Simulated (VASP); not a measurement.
# AlRu (Pm-3m) in VASP: single point with PBE

Aim: the single point of AlRu with PBE.

Program: VASP 6.6.1. These are calculated values, not measurements. Logs are shortened: lines on timing, memory, paths and dates and some standing lists are left out, and cuts for length are marked.

**1. The cell of the first run**

Symmetry: Pm-3m, No. 221, cubic system. Conventional cell: a = 3.004 Å, b = 3.004 Å, c = 3.004 Å, α = 90.00°, β = 90.00°, γ = 90.00°. Ru (site symmetry m-3m) has 8 Al at 2.60 Å and 6 Ru at 3.00 Å within 3.4 Å. Within 3.4 Å of Al (site symmetry m-3m) lie 8 Ru at 2.60 Å and 6 Al at 3.00 Å.

**2. Single point, PBE**

INCAR

```
  ALGO = Normal
  EDIFF = 1E-6
  ENCUT = 500
  GGA = PE
  GGA_COMPAT = F
  ISIF = 2
  ISMEAR = 0
  LASPH = T
  LCHARG = F
  LREAL = F
  LWAVE = F
  NBANDS = 16
  NELM = 120
  PREC = Accurate
  SIGMA = 0.1
```

KPOINTS

```
k-points
0
Gamma
  14 14 14
```

POSCAR

```
AlRu
1.0
    3.0037825168      0.0000000000      0.0000000000
    0.0000000000      3.0037825168      0.0000000000
    0.0000000000      0.0000000000      3.0037825168
Ru Al
1 1
Direct
    0.0000000000      0.0000000000      0.0000000000
    0.5000000000      0.5000000000      0.5000000000
```

Potentials or basis: VASP PAW PBE potentials, release 64 (Ru_pv, Al).

On the command line:

```
cat potpaw_PBE.64/Ru_pv/POTCAR potpaw_PBE.64/Al/POTCAR > POTCAR
mpirun -np 1 vasp_std > vasp.out
```

OUTCAR:

```text
EDIFF = 1E-6
   ENCUT = 500
   GGA = PE
   ISIF = 2
   ISMEAR = 0
   LASPH = T
   LREAL = F
   NELM = 120
   PREC = Accurate

 ion  position               nearest neighbor table
   1  0.000  0.000  0.000-   2 2.60   2 2.60   2 2.60   2 2.60   2 2.60   2 2.60   2 2.60   2 2.60

   2  0.500  0.500  0.500-   1 2.60   1 2.60   1 2.60   1 2.60   1 2.60   1 2.60   1 2.60   1 2.60

  LATTYP: Found a simple cubic cell.
 ALAT       =     3.0037825168

  Lattice vectors:

 A1 = (   3.0037825168,   0.0000000000,   0.0000000000)
 A2 = (   0.0000000000,   3.0037825168,   0.0000000000)
 A3 = (   0.0000000000,   0.0000000000,   3.0037825168)

Analysis of symmetry for initial positions (statically):
=====================================================================
 Subroutine PRICEL returns:
 Original cell was already a primitive cell.

 Routine SETGRP: Setting up the symmetry group for a
 simple cubic supercell.

 Subroutine GETGRP returns: Found 48 space group operations
 (whereof 48 operations were pure point group operations)
 out of a pool of 48 trial point group operations.

The static configuration has the point symmetry O_h .

Analysis of symmetry for dynamics (positions and initial velocities):
=====================================================================
 Subroutine PRICEL returns:
 Original cell was already a primitive cell.

 Routine SETGRP: Setting up the symmetry group for a
 simple cubic supercell.

 Subroutine GETGRP returns: Found 48 space group operations
 (whereof 48 operations were pure point group operations)
 out of a pool of 48 trial point group operations.

The dynamic configuration has the point symmetry O_h .

 Subroutine INISYM returns: Found 48 space group operations
 (whereof 48 operations are pure point group operations),
 and found     1 'primitive' translations

----------------------------------------------------------------------------------------

                                     Primitive cell

  volume of cell :      27.1023

  direct lattice vectors                    reciprocal lattice vectors
     3.003782517  0.000000000  0.000000000     0.332913583  0.000000000  0.000000000
     0.000000000  3.003782517  0.000000000     0.000000000  0.332913583  0.000000000
     0.000000000  0.000000000  3.003782517     0.000000000  0.000000000  0.332913583

  length of vectors
     3.003782517  3.003782517  3.003782517     0.332913583  0.332913583  0.332913583

  position of ions in fractional coordinates (direct lattice)
     0.000000000  0.000000000  0.000000000
     0.500000000  0.500000000  0.500000000

  ion indices of the primitive-cell ions
   primitive index   ion index
                 1           1
                 2           2

----------------------------------------------------------------------------------------

 KPOINTS: k-points

Automatic generation of k-mesh.
 Grid dimensions read from file:
 generate k-points for:   14   14   14

 Generating k-lattice:

  Cartesian coordinates                     Fractional coordinates (reciprocal lattice)
     0.023779542  0.000000000  0.000000000     0.071428571  0.000000000  0.000000000
     0.000000000  0.023779542  0.000000000     0.000000000  0.071428571  0.000000000
     0.000000000  0.000000000  0.023779542     0.000000000  0.000000000  0.071428571

  Length of vectors
     0.023779542  0.023779542  0.023779542

  Shift w.r.t. Gamma in fractional coordinates (k-lattice)
     0.000000000  0.000000000  0.000000000

 Subroutine IBZKPT returns following result:
 ===========================================

 Found    120 irreducible k-points:

 Following reciprocal coordinates:
            Coordinates               Weight
  0.000000  0.000000  0.000000      1.000000
  0.071429  0.000000  0.000000      6.000000
  0.142857  0.000000  0.000000      6.000000
  0.214286  0.000000  0.000000      6.000000
  0.285714  0.000000  0.000000      6.000000
  0.357143  0.000000  0.000000      6.000000
[... 16 lines left out ...]
  0.285714  0.214286  0.000000     24.000000
  0.357143  0.214286  0.000000     24.000000
 [... further k-points ...]
   k-points           NKPTS =    120   k-points in BZ     NKDIM =    120   number of bands    NBANDS=     16
   number of dos      NEDOS =    301   number of ions     NIONS =      2
   total plane-waves  NPLWV =  13824
   dimension x,y,z NGX =    24 NGY =   24 NGZ =   24
   dimension x,y,z NGXF=    48 NGYF=   48 NGZF=   48
   ions per type =               1   1
   NGX,Y,Z   is equivalent  to a cutoff of  13.28, 13.28, 13.28 a.u.
   NGXF,Y,Z  is equivalent  to a cutoff of  26.57, 26.57, 26.57 a.u.
 SYSTEM =  unknown system
   PREC   = accura    normal or accurate (medium, high low for compatibility)
   ISTART =      0    job   : 0-new  1-cont  2-samecut
   ICHARG =      2    charge: 1-file 2-atom 10-const
   ISPIN  =      1    spin polarized calculation?
   LNONCOLLINEAR =      F non collinear calculations
   LSORBIT =      F    spin-orbit coupling
   LASPH  =      T    aspherical Exc in radial PAW
   ENCUT  =  500.0 eV  36.75 Ry    6.06 a.u.   5.48  5.48  5.48*2*pi/ulx,y,z
   NELM   =    120;   NELMIN=  2; NELMDL= -5     # of ELM steps
   EDIFF  = 0.1E-05   stopping-criterion for ELM
   LREAL  =      F    real-space projection
[... 7 lines left out ...]
   TEBEG  =    0.0;   TEEND  =   0.0 temperature during run
   PSTRESS=    0.0 pullay stress
   NELECT =      17.0000    total number of electrons
   NUPDOWN=      -1.0000    fix difference up-down
   EMIN   =  10.00;   EMAX   =-10.00  energy-range for DOS
   EFERMI =   0.00;   METHOD = LEGACY
   ISMEAR =     0;   SIGMA  =   0.10  broadening in eV -4-tet -1-fermi 0-gaus
   EFERMI_NEDOS =   21; number of points for ismear=-14 and -15
   IALGO  =     38    algorithm
   IMIX   =      4    mixing-type and parameters
     AMIX     =   0.40;   BMIX     =  1.00
     AMIX_MAG =   1.60;   BMIX_MAG =  1.00
  volume/ion in A,a.u.               =      13.55        91.45
  Fermi-wavevector in a.u.,A,eV,Ry     =   1.401380  2.648225 26.720027  1.963867
  Thomas-Fermi vector in A             =   2.524247
   LORBIT       =      0    0 simple, 1 ext, 2 COOP (PROOUT), +10 PAW based schemes
   GGA     = PE    functional components
   LHFCALC =     F    Hartree Fock is set to
   AEXX    =    0.0000 exact exchange contribution
   IVDW    =     0    specifies the selected vdW correction
   LEPSILON=     F    determine dielectric tensor
   LRPA    =     F    only Hartree local field effects (RPA)
 non-spin polarized calculation
 Gauss-broadening in eV      SIGMA  =   0.10
  energy-cutoff  :      500.00
  volume of cell :       27.10
 maximum number of plane-waves:       715
 NGX is ok and might be reduce to    24

 number of electron      16.9999996 magnetization

 Free energy of the ion-electron system (eV)
  ---------------------------------------------------
  ext. energy  EPLUGINS =         0.00000000
  ---------------------------------------------------
  free energy    TOTEN  =       -14.25808616 eV

  energy without entropy =      -14.24825164  energy(sigma->0) =      -14.25316890

 E-fermi :  10.5435     XC(G=0): -12.5038

 val. band max:       10.5283956632   @ k =   0.5000   0.2857   0.1429
 cond. band min:      10.5442232297   @ k =   0.1429   0.0714   0.0714
 fundamental gap:      0.0158275665
 Fermi energy:        10.5434723087

 k-point     1 :       0.0000    0.0000    0.0000
  band No.  band energies     occupation
      1     -31.2162      2.00000
      2     -31.2162      2.00000
      3     -31.2162      2.00000
      4       0.9420      2.00000
      5       7.0476      2.00000
      6       7.0476      2.00000
[... 8 lines left out ...]
     15      22.6730      0.00000
     16      25.4229      0.00000

 k-point     2 :       0.0714    0.0000    0.0000
  band No.  band energies     occupation
      1     -31.2262      2.00000
      2     -31.2153      2.00000
      3     -31.2153      2.00000
      4       1.0391      2.00000
      5       7.0806      2.00000
      6       7.0815      2.00000
[... 8 lines left out ...]
     15      22.6731      0.00000
     16      25.7319      0.00000

 k-point     3 :       0.1429    0.0000    0.0000
  band No.  band energies     occupation
      1     -31.2542      2.00000
      2     -31.2130      2.00000
      3     -31.2130      2.00000
      4       1.3260      2.00000
      5       7.1518      2.00000
      6       7.1790      2.00000
[... 8 lines left out ...]
     15      22.6757      0.00000
     16      26.7117      0.00000

 k-point     4 :       0.2143    0.0000    0.0000
  band No.  band energies     occupation
      1     -31.2943      2.00000
      2     -31.2095      2.00000
      3     -31.2095      2.00000
      4       1.7901      2.00000
      5       7.1731      2.00000
      6       7.3263      2.00000
[... 8 lines left out ...]
     15      23.0434      0.00000
     16      27.5562      0.00000
[... 324 lines left out ...]
 k-point    22 :       0.2143    0.2143    0.0000
  band No.  band energies     occupation
      1     -31.2887      2.00000
      2     -31.2843      2.00000
      3     -31.2029      2.00000
      4       2.5663      2.00000
      5       7.3084      2.00000
      6       7.6584      2.00000
[... 8 lines left out ...]
     15      25.0710      0.00000
     16      25.1592      0.00000

 k-point    23 :       0.2857    0.2143    0.0000
  band No.  band energies     occupation
      1     -31.3303      2.00000
      2     -31.2819      2.00000
      3     -31.1991      2.00000
      4       3.1196      2.00000
      5       7.1154      2.00000
      6       7.8539      2.00000
[... 8 lines left out ...]
     15      24.0595      0.00000
     16      25.7491      0.00000

 k-point    24 :       0.3571    0.2143    0.0000
  band No.  band energies     occupation
      1     -31.3693      2.00000
      2     -31.2779      2.00000
      3     -31.1957      2.00000
      4       3.7677      2.00000
      5       6.6715      2.00000
      6       8.0452      2.00000
[... 8 lines left out ...]
     15      22.9705      0.00000
     16      24.8001      0.00000

 [... further k-points ...]

------------------------ aborting loop because EDIFF is reached ----------------------------------------

  FORCE on cell =-STRESS in cart. coord.  units (eV):
  Direction    XX          YY          ZZ          XY          YZ          ZX
  --------------------------------------------------------------------------------------
  -------------------------------------------------------------------------------------
  Total        0.0049393      0.0049393      0.0049393      0.0000000     -0.0000000      0.0000000
  in kB        0.2919942      0.2919942      0.2919942      0.0000000     -0.0000000      0.0000000
  external PRESSURE =       0.2919942 kB  Pullay stress =       0.0000000 kB

 VOLUME and BASIS-vectors are now :
 -----------------------------------------------------------------------------
  energy-cutoff  :      500.00
  volume of cell :       27.10
      direct lattice vectors                 reciprocal lattice vectors
     3.003782517  0.000000000  0.000000000     0.332913583  0.000000000  0.000000000
     0.000000000  3.003782517  0.000000000     0.000000000  0.332913583  0.000000000
     0.000000000  0.000000000  3.003782517     0.000000000  0.000000000  0.332913583

 POSITION                                       TOTAL-FORCE (eV/Angst)
 -----------------------------------------------------------------------------------
      0.00000      0.00000      0.00000         0.000000      0.000000      0.000000
      1.50189      1.50189      1.50189         0.000000      0.000000      0.000000
 -----------------------------------------------------------------------------------
    total drift:                                0.000000      0.000000      0.000000

  FREE ENERGIE OF THE ION-ELECTRON SYSTEM (eV)
  ---------------------------------------------------
  free  energy   TOTEN  =       -14.2580861626 eV

  energy  without entropy=      -14.2482516354  energy(sigma->0) =      -14.25316890
```

Run time: 35 s. Hardware: 1 thread of Intel Xeon 8481C, shared host; peak memory 0.17 GiB.

Results:

| Item | Value |
| --- | --- |
| Free energy | -14.2581 eV |
| Pressure | 0.0 GPa |
| Band gap on the k mesh | zero (an odd number of electrons rules out a gap without spin polarisation) |
